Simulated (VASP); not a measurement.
# TiAl (P4/mmm) in VASP: single point with LDA

Aim: the single point of TiAl with LDA.

All numbers are computed with VASP 6.6.1; they aren't measurements. Logs are shortened: lines on timing, memory, paths and dates and some standing lists are left out, and cuts for length are marked.

## (1) The cell of the first run

The structure is tetragonal, space group P4/mmm (No. 123). The conventional cell has a = 2.811 Å, b = 2.811 Å, c = 4.066 Å, α = 90.00°, β = 90.00°, γ = 90.00°. Within 3.7 Å of Ti (site symmetry 4/mmm) lie 4 Ti at 2.81 Å and 8 Al at 2.84 Å. Within 3.7 Å of Al (site symmetry 4/mmm) lie 4 Al at 2.81 Å and 8 Ti at 2.84 Å.

## (2) Single point, LDA

The input, INCAR:

```
  PREC = Accurate
  ENCUT = 500
  EDIFF = 1E-6
  ISMEAR = 0
  SIGMA = 0.1
  LREAL = F
  LASPH = T
  NELM = 120
  ALGO = Normal
  ISIF = 2
  LWAVE = F
  LCHARG = F
  NBANDS = 14
  GGA_COMPAT = F
```

The input, KPOINTS:

```
regular mesh
0
Gamma
  14 14 10
```

The input, POSCAR:

```
TiAl
1.0
    2.8107518100      0.0000000000      0.0000000000
    0.0000000000      2.8107518100      0.0000000000
    0.0000000000      0.0000000000      4.0664219200
Ti Al
1 1
Direct
    0.5000000000      0.5000000000      0.5000000000
    0.0000000000      0.0000000000      0.0000000000
```

Potentials or basis: VASP PAW LDA potentials, release 64 (Ti_sv, Al).

On the command line:

```bash
$ cat potpaw_LDA.64/Ti_sv/POTCAR potpaw_LDA.64/Al/POTCAR > POTCAR
$ mpirun -np 1 vasp_std > vasp.out
```

OUTCAR:

```text
PREC = Accurate
   ENCUT = 500
   EDIFF = 1E-6
   ISMEAR = 0
   LREAL = F
   LASPH = T
   NELM = 120
   ISIF = 2

 ion  position               nearest neighbor table
   1  0.500  0.500  0.500-   2 2.84   2 2.84   2 2.84   2 2.84   2 2.84   2 2.84   2 2.84   2 2.84

   2  0.000  0.000  0.000-   1 2.84   1 2.84   1 2.84   1 2.84   1 2.84   1 2.84   1 2.84   1 2.84

  LATTYP: Found a simple tetragonal cell.
 ALAT       =     2.8107518100
 C/A-ratio  =     1.4467381665

  Lattice vectors:

 A1 = (   2.8107518100,   0.0000000000,   0.0000000000)
 A2 = (   0.0000000000,   2.8107518100,   0.0000000000)
 A3 = (   0.0000000000,   0.0000000000,   4.0664219200)

Analysis of symmetry for initial positions (statically):
=====================================================================
 Subroutine PRICEL returns:
 Original cell was already a primitive cell.

 Routine SETGRP: Setting up the symmetry group for a
 simple tetragonal supercell.

 Subroutine GETGRP returns: Found 16 space group operations
 (whereof 16 operations were pure point group operations)
 out of a pool of 16 trial point group operations.

The static configuration has the point symmetry D_4h.

Analysis of symmetry for dynamics (positions and initial velocities):
=====================================================================
 Subroutine PRICEL returns:
 Original cell was already a primitive cell.

 Routine SETGRP: Setting up the symmetry group for a
 simple tetragonal supercell.

 Subroutine GETGRP returns: Found 16 space group operations
 (whereof 16 operations were pure point group operations)
 out of a pool of 16 trial point group operations.

The dynamic configuration has the point symmetry D_4h.

 Subroutine INISYM returns: Found 16 space group operations
 (whereof 16 operations are pure point group operations),
 and found     1 'primitive' translations

----------------------------------------------------------------------------------------

                                     Primitive cell

  volume of cell :      32.1261

  direct lattice vectors                    reciprocal lattice vectors
     2.810751810  0.000000000  0.000000000     0.355776699  0.000000000  0.000000000
     0.000000000  2.810751810  0.000000000     0.000000000  0.355776699  0.000000000
     0.000000000  0.000000000  4.066421920     0.000000000  0.000000000  0.245916439

  length of vectors
[... 90 lines left out ...]
   POTIM  = 0.5000    time-step for ionic-motion
   TEBEG  =    0.0;   TEEND  =   0.0 temperature during run
   PSTRESS=    0.0 pullay stress
   NELECT =      15.0000    total number of electrons
   NUPDOWN=      -1.0000    fix difference up-down
   EMIN   =  10.00;   EMAX   =-10.00  energy-range for DOS
   EFERMI =   0.00;   METHOD = LEGACY
   ISMEAR =     0;   SIGMA  =   0.10  broadening in eV -4-tet -1-fermi 0-gaus
   EFERMI_NEDOS =   21; number of points for ismear=-14 and -15
   IALGO  =     38    algorithm
   IMIX   =      4    mixing-type and parameters
     AMIX     =   0.40;   BMIX     =  1.00
     AMIX_MAG =   1.60;   BMIX_MAG =  1.00
  volume/ion in A,a.u.               =      16.06       108.40
  Fermi-wavevector in a.u.,A,eV,Ry     =   1.270046  2.400039 21.946425  1.613017
  Thomas-Fermi vector in A             =   2.403054
   LORBIT       =      0    0 simple, 1 ext, 2 COOP (PROOUT), +10 PAW based schemes
   GGA     = CA    functional components
   LHFCALC =     F    Hartree Fock is set to
   AEXX    =    0.0000 exact exchange contribution
   IVDW    =     0    specifies the selected vdW correction
   LEPSILON=     F    determine dielectric tensor
   LRPA    =     F    only Hartree local field effects (RPA)
 non-spin polarized calculation
 Gauss-broadening in eV      SIGMA  =   0.10
  energy-cutoff  :      500.00
  volume of cell :       32.13
 maximum number of plane-waves:       839
   NGX = 11   NGY = 11   NGZ = 15

 number of electron      14.9999995 magnetization

 Free energy of the ion-electron system (eV)
  ---------------------------------------------------
  ext. energy  EPLUGINS =         0.00000000
  ---------------------------------------------------
  free energy    TOTEN  =       -13.56324515 eV

  energy without entropy =      -13.55453029  energy(sigma->0) =      -13.55888772

 E-fermi :   8.1919     XC(G=0): -11.3065

 val. band max:        8.1815081936   @ k =   0.4286   0.1429   0.3000
 cond. band min:       8.2028647432   @ k =   0.2143   0.1429   0.5000
 fundamental gap:      0.0213565496
 Fermi energy:         8.1918938037

 k-point     1 :       0.0000    0.0000    0.0000
  band No.  band energies     occupation
      1     -47.7256      2.00000
      2     -24.5041      2.00000
      3     -24.0484      2.00000
      4     -24.0484      2.00000
      5      -0.8354      2.00000
      6       6.2982      2.00000
      7       7.3351      2.00000
      8       7.8598      2.00000
      9      10.3409      0.00000
     10      10.3409      0.00000
     11      11.4605      0.00000
     12      14.3651      0.00000
     13      16.6198      0.00000
     14      16.6198      0.00000
[... 377 lines left out ...]
      1     -47.6490      2.00000
      2     -24.4391      2.00000
      3     -24.4305      2.00000
      4     -24.2045      2.00000
      5       2.3581      2.00000
      6       6.4698      2.00000
      7       7.0821      2.00000
      8       8.1765      1.17239
      9       9.1353      0.00000
     10       9.5028      0.00000
     11      11.8318      0.00000
     12      14.0974      0.00000
     13      14.6811      0.00000
     14      15.2371      0.00000

 [... further k-points ...]

------------------------ aborting loop because EDIFF is reached ----------------------------------------

  FORCE on cell =-STRESS in cart. coord.  units (eV):
  Direction    XX          YY          ZZ          XY          YZ          ZX
  --------------------------------------------------------------------------------------
  -------------------------------------------------------------------------------------
  Total       -1.1124570     -1.1124570     -1.0841037      0.0000000      0.0000000      0.0000000
  in kB      -55.4799903    -55.4799903    -54.0659664      0.0000000      0.0000000      0.0000000
  external PRESSURE =     -55.0086490 kB  Pullay stress =       0.0000000 kB

 VOLUME and BASIS-vectors are now :
 -----------------------------------------------------------------------------
  energy-cutoff  :      500.00
  volume of cell :       32.13
      direct lattice vectors                 reciprocal lattice vectors
     2.810751810  0.000000000  0.000000000     0.355776699  0.000000000  0.000000000
     0.000000000  2.810751810  0.000000000     0.000000000  0.355776699  0.000000000
     0.000000000  0.000000000  4.066421920     0.000000000  0.000000000  0.245916439

 POSITION                                       TOTAL-FORCE (eV/Angst)
 -----------------------------------------------------------------------------------
      1.40538      1.40538      2.03321         0.000000      0.000000      0.000000
      0.00000      0.00000      0.00000         0.000000      0.000000      0.000000
 -----------------------------------------------------------------------------------
    total drift:                               -0.000000      0.000000      0.000000

  FREE ENERGIE OF THE ION-ELECTRON SYSTEM (eV)
  ---------------------------------------------------
  free  energy   TOTEN  =       -13.5632451517 eV

  energy  without entropy=      -13.5545302879  energy(sigma->0) =      -13.55888772
```

OSZICAR:

```text
N       E                     dE             d eps       ncg     rms          rms(c)
DAV:   1     0.107876865364E+03    0.10788E+03   -0.71107E+03  6084   0.105E+03
DAV:   2    -0.530401068712E+01   -0.11318E+03   -0.10871E+03  6324   0.303E+02
DAV:   3    -0.145608494684E+02   -0.92568E+01   -0.90209E+01 10646   0.742E+01
DAV:   4    -0.151327708446E+02   -0.57192E+00   -0.57042E+00  7042   0.146E+01
DAV:   5    -0.151482620450E+02   -0.15491E-01   -0.15485E-01  8728   0.243E+00    0.957E+00
DAV:   6    -0.137765864161E+02    0.13717E+01   -0.56915E+00  7074   0.300E+01    0.348E+00
DAV:   7    -0.135889705421E+02    0.18762E+00   -0.64835E-01  6702   0.100E+01    0.197E+00
DAV:   8    -0.135686303403E+02    0.20340E-01   -0.12285E-01  7398   0.381E+00    0.714E-01
DAV:   9    -0.135648624364E+02    0.37679E-02   -0.37885E-02  6722   0.282E+00    0.389E-01
DAV:  10    -0.135633308411E+02    0.15316E-02   -0.30300E-03  7136   0.694E-01    0.957E-02
DAV:  11    -0.135632569222E+02    0.73919E-04   -0.10102E-03  7766   0.349E-01    0.578E-02
DAV:  12    -0.135632466950E+02    0.10227E-04   -0.58247E-05  6870   0.945E-02    0.220E-02
DAV:  13    -0.135632454811E+02    0.12139E-05   -0.31063E-06  7246   0.175E-02    0.710E-03
DAV:  14    -0.135632451517E+02    0.32945E-06   -0.78918E-07  3724   0.119E-02
   1 F= -.13563245E+02 E0= -.13558888E+02  d E =-.871486E-02
```

It took 61 s on 1 thread of Intel Xeon (Emerald Rapids), shared host; peak memory 0.2 GiB.

What came out:

```
Free energy            : -13.5632 eV
Pressure               : -5.5 GPa
Band gap on the k mesh : zero (an odd number of electrons rules out a gap without spin polarisation)
```

Levels at points of the mesh, in eV from the Fermi level:
```tsv
k point	band 4	band 5	band 6	band 7	band 8	band 9	band 10	band 11	band 12	band 13
(0.00, 0.00, 0.00)	-32.24	-9.03	-1.89	-0.86	-0.33	2.15	2.15	3.27	6.17	8.43
(0.50, 0.00, 0.00)	-32.19	-4.51	-4.51	-1.74	-0.28	1.68	2.51	4.38	5.15	5.37
(0.50, 0.50, 0.00)	-32.58	-3.22	-0.41	-0.40	-0.40	-0.25	-0.25	4.29	4.92	6.01
(0.00, 0.00, 0.50)	-32.24	-7.56	-5.23	-0.69	0.57	1.80	1.80	3.28	8.01	9.42
(0.50, 0.00, 0.50)	-32.19	-4.93	-2.89	-1.19	-1.05	1.32	1.74	2.29	3.78	5.77
(0.50, 0.50, 0.50)	-32.59	-2.55	-2.27	-2.27	1.77	2.09	2.79	4.28	4.28	4.29
```

Caveat: the cell stands under tension.

The gap in the log of VASP goes by the Fermi energy; the results here count the filled bands.